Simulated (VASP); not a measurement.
# Al (R-3m) in VASP: single point with PBE

Aim: the single point of Al with PBE.

All numbers are computed with VASP 6.6.1; they aren't measurements. Logs are shortened: lines on timing, memory, paths and dates and some standing lists are left out, and cuts for length are marked.

### 1 The cell of the first run

It takes space group R-3m (No. 166, trigonal). Conventional cell: a = 3.188 Å, b = 3.188 Å, c = 22.124 Å, α = 90.00°, β = 90.00°, γ = 120.00°. Within 4.1 Å of Al (site symmetry -3m) lie 12 Al at 3.09 to 3.19 Å. Al (site symmetry 3m) has 12 Al at 3.03 to 3.19 Å within 4.0 Å.

### 2 Single point, PBE (Tl replaced by Al, lengths x 0.901, strained)

Input file INCAR:

```
SYSTEM = Al
PREC     = Accurate       ! precision mode
ENCUT    = 500            ! plane-wave cutoff, eV
EDIFF    = 1E-6           ! SCF threshold, eV
ISMEAR   = 0              ! smearing method
SIGMA    = 0.1            ! smearing width, eV
LREAL    = .FALSE.        ! projectors in reciprocal space
LASPH    = .TRUE.         ! aspherical terms in the spheres
NELM     = 120            ! most SCF steps
ALGO     = Normal         ! electronic algorithm
ISIF     = 2              ! what is computed and relaxed
LWAVE    = .FALSE.        ! write WAVECAR
LCHARG   = .FALSE.        ! write CHGCAR
GGA      = PE             ! functional
NBANDS   = 12             ! bands
GGA_COMPAT= .FALSE.
```

Input file KPOINTS:

```
regular mesh
0
G
  6 6 6
  0 0 0
```

Input file POSCAR:

```
Al
1.0
    1.5939403360      0.9202618821      7.3747054231
   -1.5939403360      0.9202618821      7.3747054231
    0.0000000000     -1.8405237642      7.3747054231
Al
3
Direct
    0.0000000000      0.0000000000      0.0000000000
    0.2209406600      0.2209406600      0.2209406600
    0.7790593400      0.7790593400      0.7790593400
```

Potentials or basis: VASP PAW PBE potentials, release 64 (Al).

The run is started by

```bash
$ cat potpaw_PBE.64/Al/POTCAR > POTCAR
$ mpirun -np 1 vasp_std > vasp.out
```

OUTCAR:

```text
SYSTEM = Al
   PREC = Accurate
   ENCUT = 500
   EDIFF = 1E-6
   ISMEAR = 0
   LREAL = .FALSE.
   LASPH = .TRUE.
   NELM = 120
   ISIF = 2
   GGA = PE

 ion  position               nearest neighbor table
   1  0.000  0.000  0.000-   3 3.09   3 3.09   2 3.09   2 3.09   3 3.09   2 3.09
   2  0.221  0.221  0.221-   3 3.03   3 3.03   3 3.03   1 3.09   1 3.09   1 3.09
   3  0.779  0.779  0.779-   2 3.03   2 3.03   2 3.03   1 3.09   1 3.09   1 3.09

  LATTYP: Found a trigonal (rhomboedric) cell.
 ALAT       =     7.6009083539
 COS(alpha) =     0.9120485254

  Lattice vectors:

 A1 = (   1.5939403360,   0.9202618821,   7.3747054231)
 A2 = (  -1.5939403360,   0.9202618821,   7.3747054231)
 A3 = (   0.0000000000,  -1.8405237642,   7.3747054231)

Analysis of symmetry for initial positions (statically):
=====================================================================
 Subroutine PRICEL returns:
 Original cell was already a primitive cell.

 Routine SETGRP: Setting up the symmetry group for a
 trigonal (rhombohedral) supercell.

 Subroutine GETGRP returns: Found 12 space group operations
 (whereof 12 operations were pure point group operations)
 out of a pool of 12 trial point group operations.

The static configuration has the point symmetry D_3d.

Analysis of symmetry for dynamics (positions and initial velocities):
=====================================================================
 Subroutine PRICEL returns:
 Original cell was already a primitive cell.

 Routine SETGRP: Setting up the symmetry group for a
 trigonal (rhombohedral) supercell.

 Subroutine GETGRP returns: Found 12 space group operations
 (whereof 12 operations were pure point group operations)
 out of a pool of 12 trial point group operations.

The dynamic configuration has the point symmetry D_3d.

 Subroutine INISYM returns: Found 12 space group operations
 (whereof 12 operations are pure point group operations),
 and found     1 'primitive' translations

----------------------------------------------------------------------------------------

                                     Primitive cell

  volume of cell :      64.9052

  direct lattice vectors                    reciprocal lattice vectors
     1.593940336  0.920261882  7.374705423     0.313688028  0.181107867  0.045199546
    -1.593940336  0.920261882  7.374705423    -0.313688028  0.181107867  0.045199546
[... 91 lines left out ...]
   IBRION =     -1    ionic relax: 0-MD 1-quasi-New 2-CG
   NFREE  =      0    steps in history (QN), initial steepest desc. (CG)
   ISIF   =      2    stress and relaxation
   ISYM   =      2    0-nonsym 1-usesym 2-fastsym
   POTIM  = 0.5000    time-step for ionic-motion
   TEBEG  =    0.0;   TEEND  =   0.0 temperature during run
   PSTRESS=    0.0 pullay stress
   NELECT =       9.0000    total number of electrons
   NUPDOWN=      -1.0000    fix difference up-down
   EMIN   =  10.00;   EMAX   =-10.00  energy-range for DOS
   EFERMI =   0.00;   METHOD = LEGACY
   ISMEAR =     0;   SIGMA  =   0.10  broadening in eV -4-tet -1-fermi 0-gaus
   EFERMI_NEDOS =   21; number of points for ismear=-14 and -15
   IALGO  =     38    algorithm
   IMIX   =      4    mixing-type and parameters
     AMIX     =   0.40;   BMIX     =  1.00
     AMIX_MAG =   1.60;   BMIX_MAG =  1.00
  volume/ion in A,a.u.               =      21.64       146.00
  Fermi-wavevector in a.u.,A,eV,Ry     =   0.847349  1.601258  9.768997  0.718001
  Thomas-Fermi vector in A             =   1.962841
   LORBIT       =      0    0 simple, 1 ext, 2 COOP (PROOUT), +10 PAW based schemes
   GGA     = PE    functional components
   LHFCALC =     F    Hartree Fock is set to
   AEXX    =    0.0000 exact exchange contribution
   IVDW    =     0    specifies the selected vdW correction
   LEPSILON=     F    determine dielectric tensor
   LRPA    =     F    only Hartree local field effects (RPA)
 non-spin polarized calculation
 Gauss-broadening in eV      SIGMA  =   0.10
  energy-cutoff  :      500.00
  volume of cell :       64.91
 maximum number of plane-waves:      1664
   NGX = 27   NGY = 27   NGZ = 27

 number of electron       9.0000000 magnetization

 Free energy of the ion-electron system (eV)
  ---------------------------------------------------
  ext. energy  EPLUGINS =         0.00000000
  ---------------------------------------------------
  free energy    TOTEN  =       -10.61172574 eV

  energy without entropy =      -10.60749205  energy(sigma->0) =      -10.60960890

 E-fermi :   5.3641     XC(G=0):  -9.2494

 val. band max:        5.2828547699   @ k =  -0.3333   0.3333   0.1667
 cond. band min:       5.4477294062   @ k =  -0.1667   0.1667   0.1667
 fundamental gap:      0.1648746363
 Fermi energy:         5.3640739575

 k-point     1 :       0.0000    0.0000    0.0000
  band No.  band energies     occupation
      1      -3.9568      2.00000
      2      -1.3093      2.00000
      3      -1.1918      2.00000
      4       6.5586      0.00000
      5       6.6438      0.00000
      6      13.4771      0.00000
      7      13.4771      0.00000
      8      13.8673      0.00000
      9      13.8673      0.00000
     10      14.7199      0.00000
     11      14.7199      0.00000
     12      15.5105      0.00000
[... 331 lines left out ...]
 k-point    24 :      -0.3333    0.5000    0.1667
  band No.  band energies     occupation
      1       0.2638      2.00000
      2       0.5917      2.00000
      3       3.0588      2.00000
      4       4.4652      2.00000
      5       5.2407      1.91894
      6       5.9778      0.00000
      7       6.1559      0.00000
      8       6.8408      0.00000
      9       8.0975      0.00000
     10       9.2187      0.00000
     11      11.0983      0.00000
     12      14.1392      0.00000

 [... further k-points ...]
[... 5 lines left out ...]
  --------------------------------------------------------------------------------------
  -------------------------------------------------------------------------------------
  Total       -4.8447500     -4.8447500     -3.1715000      0.0000000      0.0000000      0.0000000
  in kB     -119.5921118   -119.5921118    -78.2881224      0.0000000      0.0000000      0.0000000
  external PRESSURE =    -105.8241153 kB  Pullay stress =       0.0000000 kB

 VOLUME and BASIS-vectors are now :
 -----------------------------------------------------------------------------
  energy-cutoff  :      500.00
  volume of cell :       64.91
      direct lattice vectors                 reciprocal lattice vectors
     1.593940336  0.920261882  7.374705423     0.313688028  0.181107867  0.045199546
    -1.593940336  0.920261882  7.374705423    -0.313688028  0.181107867  0.045199546
     0.000000000 -1.840523764  7.374705423     0.000000000 -0.362215734  0.045199546

 POSITION                                       TOTAL-FORCE (eV/Angst)
 -----------------------------------------------------------------------------------
      0.00000      0.00000      0.00000         0.000000      0.000000      0.000000
      0.00000      0.00000      4.88812         0.000000     -0.000000      0.126653
      0.00000      0.00000     17.23600         0.000000     -0.000000     -0.126653
 -----------------------------------------------------------------------------------
    total drift:                                0.000000      0.000000     -0.000000

  FREE ENERGIE OF THE ION-ELECTRON SYSTEM (eV)
  ---------------------------------------------------
  free  energy   TOTEN  =       -10.6117257443 eV

  energy  without entropy=      -10.6074920534  energy(sigma->0) =      -10.60960890
```

stdout:

```text
POSCAR found type information on POSCAR Al
 POSCAR found :  1 types and       3 ions
 scaLAPACK will be used
 LDA part: xc-table for (Slater+PW92), standard interpolation
 POSCAR, INCAR and KPOINTS ok, starting setup
 FFT: planning ... GRIDC
 FFT: planning ... GRID_SOFT
 FFT: planning ... GRID
 WAVECAR not read
 entering main loop
```

It took 68 s on 1 thread of AMD EPYC 7R43 (Zen 3), shared host; peak memory 0.33 GiB.

Results:

```
Free energy            : -10.6117 eV
Pressure               : -10.6 GPa
Largest force          : 0.127 eV/Å
Band gap on the k mesh : zero (an odd number of electrons rules out a gap without spin polarisation)
```

Forces on the atoms (eV/Å):
```
Al   0.000  0.000  0.000
Al   0.000  0.000  0.127
Al   0.000  0.000 -0.127
```

Caveat: the k points lie up to 0.38 Å⁻¹ apart, too coarse for converged energies and pressures of a metal; the cell differs from its parent crystal (Tl replaced by Al, lengths x 0.901, strained).

The gap in the log of VASP goes by the Fermi energy; the results here count the filled bands.